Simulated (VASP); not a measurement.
# Al16CuN16 (a cell with a defect) in VASP: further runs

The runs below take Al16CuN16 (a cell with a defect) through single point, with PBE.

Program: VASP 6.6.1. These are calculated values, not measurements. Logs are shortened: lines on timing, memory, paths and dates and some standing lists are left out, and cuts for length are marked.

## (1) The cell of the first run

The cell holds a defect, 33 atoms: a = 6.260 Å, b = 6.260 Å, c = 10.035 Å, α = 90.00°, β = 90.00°, γ = 120.00°.

## (2) Single point, PBE

File INCAR:

```
PREC     = Accurate       # precision mode
ENCUT    = 520            # plane-wave cutoff, eV
EDIFF    = 1E-6           # SCF threshold, eV
ISMEAR   = -1             # smearing method
SIGMA    = 0.01           # smearing width, eV
LREAL    = Auto         
LASPH    = True           # aspherical terms in the spheres
NELM     = 120            # most SCF steps
ALGO     = Normal         # electronic algorithm
ISIF     = 2              # what is computed and relaxed
LWAVE    = False          # write WAVECAR
LCHARG   = True           # write CHGCAR
GGA      = PE             # functional
LELF     = True           # ELF
LVHAR    = True         
NELECT   = 138.0        
NBANDS   = 92             # bands
GGA_COMPAT= False
```

File KPOINTS:

```
regular mesh
0
Gamma
  1 1 1
```

File POSCAR:

```
Al16CuN16
1.0
    6.2595139128      0.0000000578      0.0000000000
   -3.1297570064      5.4208980350      0.0000000000
    0.0000000000      0.0000000000     10.0348065929
Al N Cu
16 16 1
Direct
    0.3464111620      0.1724679057      0.2378181640
    0.1754952575      0.3496940545      0.5068779551
    0.3341364154      0.1662627231      0.7498461640
    0.1669940842      0.3330725104      0.9964955639
    0.3335130784      0.6661550698      0.2467775713
    0.1740505436      0.8253818820      0.5071986610
    0.3338906996      0.6659916363      0.7539896638
    0.1667090935      0.8328921913      0.9964176864
    0.8280862242      0.1715621737      0.2379725651
    0.6673954018      0.3321691300      0.5021307277
    0.8340698291      0.1657494614      0.7498895765
    0.6668413568      0.3327728842      0.9901724828
    0.8271525140      0.6532479660      0.2378379003
    0.6500778311      0.8241965452      0.5068490327
    0.8336309614      0.6656279569      0.7498739919
    0.6665858024      0.8326907370      0.9965107962
    0.3428822946      0.1756181118      0.4382303944
    0.1693919505      0.3328983597      0.1869275542
    0.3310692874      0.1667856667      0.9380245340
    0.1693860434      0.3333965590      0.6915498968
    0.3315974997      0.6681061663      0.4373058534
    0.1687202291      0.8307815557      0.1863486410
    0.3322218862      0.6673584684      0.9401463583
    0.1691540646      0.8308293147      0.6917128666
    0.8284756303      0.1713861685      0.4382571906
    0.6684137423      0.3311282418      0.1792016194
    0.8330189835      0.1665757816      0.9382023238
    0.6685993528      0.3311331792      0.6901392342
    0.8238352202      0.6565567690      0.4381386693
    0.6666476972      0.8301503522      0.1869181883
    0.8327444378      0.6684416176      0.9380103417
    0.6665496941      0.8303430642      0.6915273730
    0.0012683052     -0.0013226093      0.3756095650
```

Potentials or basis: VASP PAW PBE potentials, release 64 (Al, N, Cu).

Launch:

```console
$ cat potpaw_PBE.64/Al/POTCAR potpaw_PBE.64/N/POTCAR potpaw_PBE.64/Cu/POTCAR > POTCAR
$ mpirun -np 1 vasp_gam > vasp.out
```

OUTCAR:

```text
PREC = Accurate
   ENCUT = 520
   EDIFF = 1E-6
   ISMEAR = -1
   LREAL = Auto
   LASPH = True
   NELM = 120
   ISIF = 2
   GGA = PE
   NELECT = 138.0

 ion  position               nearest neighbor table
   1  0.346  0.172  0.238-  26 1.84  18 1.90  22 1.92  17 2.01  33 2.33  13 3.01   9 3.02  12 3.03
                             8 3.04   4 3.04   5 3.13   5 3.13  10 3.17   9 3.24  13 3.25   6 3.29
   2  0.175  0.350  0.507-  20 1.86  21 1.86  17 1.98  25 2.00  33 2.31  14 2.97   6 2.98   7 3.01
                            11 3.06   3 3.06   5 3.12  10 3.13  10 3.14   6 3.28  14 3.29   9 3.29
   3  0.334  0.166  0.750-  19 1.89  20 1.89  28 1.91  24 1.91  12 3.01   6 3.06   8 3.06   2 3.06
                             4 3.07  10 3.07  15 3.13  11 3.13   7 3.13  11 3.13   7 3.13  15 3.13
   4  0.167  0.333  0.996-  19 1.88  23 1.90  27 1.90  18 1.91   7 3.03   9 3.04   1 3.04  11 3.06
                             3 3.07   5 3.09  16 3.13   8 3.13   8 3.13  12 3.13  12 3.13  16 3.13
   5  0.334  0.666  0.247-  22 1.89  30 1.90  18 1.90  21 1.91  16 3.09   4 3.09   8 3.10   2 3.12
                            14 3.12   1 3.13  13 3.13   9 3.13   9 3.13  13 3.13   1 3.13   6 3.13
   6  0.174  0.825  0.507-  21 1.85  24 1.85  17 2.02  29 2.02  33 2.29   2 2.98  14 2.98   7 3.02
                            15 3.06   3 3.06  10 3.13  10 3.13   5 3.13  14 3.28   2 3.28  13 3.29
   7  0.334  0.666  0.754-  23 1.87  24 1.89  20 1.91  32 1.91  14 3.01   2 3.01   6 3.02  16 3.03
                             4 3.03   8 3.03   3 3.13  15 3.13  11 3.13  11 3.13  15 3.13   3 3.13
   8  0.167  0.833  0.996-  23 1.88  19 1.90  31 1.90  22 1.91   7 3.03   1 3.04  13 3.04  15 3.06
                             3 3.06   5 3.10   4 3.13  16 3.13  16 3.13   4 3.13  12 3.13  12 3.13
   9  0.828  0.172  0.238-  26 1.83  18 1.92  30 1.92  25 2.01  33 2.33   1 3.02  13 3.02  12 3.04
[... 19 lines left out ...]
  21  0.332  0.668  0.437-   6 1.85   2 1.86  14 1.86   5 1.91
  22  0.169  0.831  0.186-   5 1.89   8 1.91  13 1.92   1 1.92
  23  0.332  0.667  0.940-   7 1.87   8 1.88   4 1.90  16 1.90
  24  0.169  0.831  0.692-   6 1.85   7 1.89   3 1.91  15 1.91
  25  0.828  0.171  0.438-  10 1.86  33 1.98   2 2.00  14 2.00   9 2.01
  26  0.668  0.331  0.179-   9 1.83   1 1.84  13 1.84  12 1.90
  27  0.833  0.167  0.938-  12 1.88  11 1.89  16 1.90   4 1.90
  28  0.669  0.331  0.690-  10 1.89  11 1.89   3 1.91  15 1.91
  29  0.824  0.657  0.438-  10 1.87  33 1.96  14 1.98  13 2.01   6 2.02
  30  0.667  0.830  0.187-  13 1.90   5 1.90  16 1.91   9 1.92
  31  0.833  0.668  0.938-  16 1.88  15 1.89  12 1.89   8 1.90
  32  0.667  0.830  0.692-  14 1.86  15 1.89   7 1.91  11 1.91
  33  0.001  0.999  0.376-  17 1.96  29 1.96  25 1.98   6 2.29   2 2.31  14 2.31   1 2.33  13 2.33
                             9 2.33

  LATTYP: Found a hexagonal cell.
 ALAT       =     6.2595139128
 C/A-ratio  =     1.6031287306

  Lattice vectors:

 A1 = (   6.2595139128,   0.0000000578,   0.0000000000)
 A2 = (  -3.1297570064,   5.4208980350,   0.0000000000)
 A3 = (   0.0000000000,   0.0000000000,  10.0348065929)

Analysis of symmetry for initial positions (statically):
=====================================================================
 Subroutine PRICEL returns:
 Original cell was already a primitive cell.

 Routine SETGRP: Setting up the symmetry group for a
 hexagonal supercell.

 Subroutine GETGRP returns: Found  1 space group operations
 (whereof  1 operations were pure point group operations)
 out of a pool of 24 trial point group operations.

The static configuration has the point symmetry C_1 .

Analysis of symmetry for dynamics (positions and initial velocities):
=====================================================================
 Subroutine PRICEL returns:
 Original cell was already a primitive cell.

 Routine SETGRP: Setting up the symmetry group for a
 hexagonal supercell.

 Subroutine GETGRP returns: Found  1 space group operations
 (whereof  1 operations were pure point group operations)
 out of a pool of 24 trial point group operations.

The dynamic configuration has the point symmetry C_1 .

 Subroutine INISYM returns: Found  1 space group operations
 (whereof  1 operations are pure point group operations),
 and found     1 'primitive' translations

----------------------------------------------------------------------------------------

                                     Primitive cell

  volume of cell :     340.5029

  direct lattice vectors                    reciprocal lattice vectors
     6.259513913  0.000000058  0.000000000     0.159756813  0.092235641  0.000000000
    -3.129757006  5.420898035  0.000000000    -0.000000002  0.184471279  0.000000000
[... 77 lines left out ...]

 KPOINTS: regular mesh

Automatic generation of k-mesh.
 Grid dimensions read from file:
 generate k-points for:    1    1    1

 Generating k-lattice:

  Cartesian coordinates                     Fractional coordinates (reciprocal lattice)
     0.159756813  0.092235641  0.000000000     1.000000000 -0.000000000  0.000000000
    -0.000000002  0.184471279  0.000000000     0.000000000  1.000000000  0.000000000
     0.000000000  0.000000000  0.099653141     0.000000000  0.000000000  1.000000000

  Length of vectors
     0.184471279  0.184471279  0.099653141

  Shift w.r.t. Gamma in fractional coordinates (k-lattice)
     0.000000000  0.000000000  0.000000000

 Subroutine IBZKPT returns following result:
 ===========================================

 Found      1 irreducible k-points:

 Following reciprocal coordinates:
            Coordinates               Weight
  0.000000  0.000000  0.000000      1.000000
   k-points           NKPTS =      1   k-points in BZ     NKDIM =      1   number of bands    NBANDS=     92
   number of dos      NEDOS =    301   number of ions     NIONS =     33
   total plane-waves  NPLWV = 184320
   dimension x,y,z NGX =    48 NGY =   48 NGZ =   80
   dimension x,y,z NGXF=    96 NGYF=   96 NGZF=  160
   ions per type =              16  16   1
   NGX,Y,Z   is equivalent  to a cutoff of  12.75, 12.75, 13.25 a.u.
   NGXF,Y,Z  is equivalent  to a cutoff of  25.50, 25.50, 26.51 a.u.
 SYSTEM =  unknown system
   PREC   = accura    normal or accurate (medium, high low for compatibility)
   ISTART =      0    job   : 0-new  1-cont  2-samecut
   ICHARG =      2    charge: 1-file 2-atom 10-const
   ISPIN  =      1    spin polarized calculation?
   LNONCOLLINEAR =      F non collinear calculations
   LSORBIT =      F    spin-orbit coupling
   LASPH  =      T    aspherical Exc in radial PAW
   ENCUT  =  520.0 eV  38.22 Ry    6.18 a.u.  11.64 11.64 18.66*2*pi/ulx,y,z
   NELM   =    120;   NELMIN=  2; NELMDL= -5     # of ELM steps
   EDIFF  = 0.1E-05   stopping-criterion for ELM
   LREAL  =      T    real-space projection
   EDIFFG = 0.1E-04   stopping-criterion for IOM
   NSW    =      0    number of steps for IOM
   IBRION =     -1    ionic relax: 0-MD 1-quasi-New 2-CG
   NFREE  =      0    steps in history (QN), initial steepest desc. (CG)
   ISIF   =      2    stress and relaxation
   ISYM   =      2    0-nonsym 1-usesym 2-fastsym
   POTIM  = 0.5000    time-step for ionic-motion
   TEBEG  =    0.0;   TEEND  =   0.0 temperature during run
   PSTRESS=    0.0 pullay stress
   NELECT =     138.0000    total number of electrons
   NUPDOWN=      -1.0000    fix difference up-down
   EMIN   =  10.00;   EMAX   =-10.00  energy-range for DOS
   EFERMI =   0.00;   METHOD = LEGACY
   ISMEAR =    -1;   SIGMA  =   0.01  broadening in eV -4-tet -1-fermi 0-gaus
   EFERMI_NEDOS =   21; number of points for ismear=-14 and -15
   IALGO  =     38    algorithm
   IMIX   =      4    mixing-type and parameters
     AMIX     =   0.40;   BMIX     =  1.00
     AMIX_MAG =   1.60;   BMIX_MAG =  1.00
  volume/ion in A,a.u.               =      10.32        69.63
  Fermi-wavevector in a.u.,A,eV,Ry     =   1.211512  2.289425 19.970092  1.467760
  Thomas-Fermi vector in A             =   2.347025
   LORBIT       =      0    0 simple, 1 ext, 2 COOP (PROOUT), +10 PAW based schemes
   GGA     = PE    functional components
   LHFCALC =     F    Hartree Fock is set to
   AEXX    =    0.0000 exact exchange contribution
   IVDW    =     0    specifies the selected vdW correction
   LEPSILON=     F    determine dielectric tensor
   LRPA    =     F    only Hartree local field effects (RPA)
 non-spin polarized calculation
  energy-cutoff  :      520.00
  volume of cell :      340.50
 maximum number of plane-waves:      4582
 NGX is ok and might be reduce to    48

 number of electron     137.9999995 magnetization

 Free energy of the ion-electron system (eV)
  ---------------------------------------------------
  ext. energy  EPLUGINS =         0.00000000
  ---------------------------------------------------
  free energy    TOTEN  =      -235.46925293 eV

  energy without entropy =     -235.46925293  energy(sigma->0) =     -235.46925293

 E-fermi :   7.3402     XC(G=0): -10.9557

 val. band max:        7.0519543545   @ k =   0.0000   0.0000   0.0000
 cond. band min:      10.2317025499   @ k =   0.0000   0.0000   0.0000
 fundamental gap:      3.1797481954
 Fermi energy:         7.3402018091

 k-point     1 :       0.0000    0.0000    0.0000
  band No.  band energies     occupation
      1      -8.7539      2.00000
      2      -7.8766      2.00000
      3      -7.7969      2.00000
      4      -6.8551      2.00000
      5      -6.8389      2.00000
      6      -6.8079      2.00000
[... 73 lines left out ...]
     80      12.1922      0.00000
     81      12.2194      0.00000
 [bands above 81 left out]

------------------------ aborting loop because EDIFF is reached ----------------------------------------

  FORCE on cell =-STRESS in cart. coord.  units (eV):
  Direction    XX          YY          ZZ          XY          YZ          ZX
  --------------------------------------------------------------------------------------
  -------------------------------------------------------------------------------------
  Total       13.6959663     12.0477538    -12.7285477     -1.4065935     -0.0477180      0.0736342
  in kB       64.4439875     56.6886101    -59.8919675     -6.6184812     -0.2245289      0.3464730
  external PRESSURE =      20.4135434 kB  Pullay stress =       0.0000000 kB

 VOLUME and BASIS-vectors are now :
 -----------------------------------------------------------------------------
  energy-cutoff  :      520.00
  volume of cell :      340.50
      direct lattice vectors                 reciprocal lattice vectors
     6.259513913  0.000000058  0.000000000     0.159756813  0.092235641  0.000000000
    -3.129757006  5.420898035  0.000000000    -0.000000002  0.184471279  0.000000000
     0.000000000  0.000000000 10.034806593     0.000000000  0.000000000  0.099653141

 POSITION                                       TOTAL-FORCE (eV/Angst)
 -----------------------------------------------------------------------------------
      1.62858      0.93493      2.38646         0.072300     -0.082613     -0.492914
      0.00406      1.89566      5.08642        -0.086251      0.102058     -0.483771
      1.57117      0.90129      7.52456         0.096226     -0.078496     -0.427164
      0.00287      1.80555      9.99964        -0.127901      0.021251     -0.343947
      0.00273      3.61116      2.47637         0.140992     -0.088088     -0.391021
     -1.49377      4.47431      5.08964        -0.039974      0.031109     -0.440193
[... 25 lines left out ...]
      1.57351      4.50121      6.93934        -0.195990      0.105290      0.507851
     -3.11768      5.41373      3.76917        -0.101288      0.041358      0.247542
 -----------------------------------------------------------------------------------
    total drift:                                0.009428     -0.006342     -0.005654

  FREE ENERGIE OF THE ION-ELECTRON SYSTEM (eV)
  ---------------------------------------------------
  free  energy   TOTEN  =      -235.4692529261 eV

  energy  without entropy=     -235.4692529261  energy(sigma->0) =     -235.46925293
```

Wall time 2.4 min (1 thread of Intel Xeon 8481C, shared host); peak memory 0.42 GiB.

What came out:

```yaml
Free_energy: -235.4693 eV
Largest_force: 0.763 eV/Å
```

Forces on the atoms (eV/Å):
```
Al   0.072 -0.083 -0.493
Al  -0.086  0.102 -0.484
Al   0.096 -0.078 -0.427
Al  -0.128  0.021 -0.344
Al   0.141 -0.088 -0.391
Al  -0.040  0.031 -0.440
Al   0.117 -0.066 -0.497
Al  -0.158  0.087 -0.379
Al   0.173 -0.102 -0.480
Al  -0.170  0.095 -0.738
Al   0.131 -0.081 -0.420
Al  -0.126  0.068 -0.330
Al   0.105 -0.031 -0.491
Al  -0.135  0.025 -0.483
Al   0.113 -0.044 -0.432
Al  -0.085  0.089 -0.348
N    0.233 -0.200  0.563
N   -0.215  0.047  0.276
N    0.233 -0.087  0.408
N   -0.181  0.112  0.508
N    0.151 -0.084  0.529
N   -0.251  0.151  0.364
N    0.188 -0.102  0.560
N   -0.191  0.099  0.499
N    0.174 -0.108  0.492
N   -0.199  0.121  0.201
N    0.177 -0.098  0.390
N   -0.184  0.108  0.380
N    0.292 -0.076  0.561
N   -0.146  0.173  0.278
N    0.196 -0.148  0.413
N   -0.196  0.105  0.508
Cu  -0.101  0.041  0.248
```

Caveat: the k points lie up to 1.16 Å⁻¹ apart, too coarse for converged energies, forces and pressures; the cell carries a net charge on a neutralising background, which shifts energy and pressure; the cell is charged against a uniform background, so pressure and absolute levels hang on convention.

## (3) Single point, PBE

File INCAR:

```
PREC = Accurate ; ENCUT = 520
EDIFF = 1E-6 ; ISMEAR = 0
SIGMA = 0.01 ; LREAL = Auto
LASPH = T ; NELM = 120
ALGO = Normal ; ISIF = 2
LWAVE = F ; LCHARG = F
GGA = PE ; NBANDS = 92
NELECT = 138.0 ; GGA_COMPAT = F
```

File KPOINTS:

```
Automatic mesh
0
Gamma
  1 1 1
  0.25 0.25 0.25
```

POSCAR is that of step 2.

Potentials or basis: VASP PAW PBE potentials, release 64 (Al, N, Cu).

Launch:

```console
$ cat potpaw_PBE.64/Al/POTCAR potpaw_PBE.64/N/POTCAR potpaw_PBE.64/Cu/POTCAR > POTCAR
$ mpirun -np 1 vasp_std > vasp.out
```

Run time: 8 min. Hardware: 1 thread of Intel Xeon 8481C, shared host; peak memory 0.49 GiB.

The run converged. Its results:

* Free energy: -248.3989 eV
* Largest force: 0.295 eV/Å

Forces on the atoms (eV/Å):
```
Al   0.127 -0.065 -0.003
Al  -0.096  0.056 -0.010
Al   0.121 -0.069  0.011
Al  -0.128  0.068  0.020
Al   0.135 -0.084  0.010
Al  -0.106  0.067  0.008
Al   0.117 -0.065  0.005
Al  -0.125  0.068 -0.018
Al   0.129 -0.077  0.016
Al  -0.154  0.084  0.008
Al   0.118 -0.074  0.018
Al  -0.131  0.071  0.010
Al   0.116 -0.086 -0.002
Al  -0.099  0.058 -0.010
Al   0.119 -0.071  0.006
Al  -0.125  0.066  0.016
N    0.228 -0.185  0.031
N   -0.208  0.103 -0.040
N    0.193 -0.101 -0.001
N   -0.175  0.094 -0.003
N    0.169 -0.096 -0.003
N   -0.180  0.110  0.063
N    0.186 -0.101 -0.007
N   -0.179  0.092 -0.010
N    0.123 -0.080 -0.047
N   -0.192  0.118 -0.003
N    0.194 -0.108 -0.022
N   -0.182  0.109 -0.011
N    0.277 -0.077  0.034
N   -0.190  0.138 -0.039
N    0.188 -0.106  0.004
N   -0.180  0.110 -0.002
Cu  -0.087  0.032 -0.029
```

Levels at points of the mesh, in eV from the Fermi level:
```csv
k point,band 67,band 68,band 69,band 70,band 71,band 72
"(0.25, 0.25, 0.25)",-0.67,-0.32,-0.05,4.38,5.12,5.36
```

Caveat: the k points lie up to 0.58 Å⁻¹ apart; the cell carries a net charge on a neutralising background, which shifts energy and pressure; the cell is charged against a uniform background, so pressure and absolute levels hang on convention.
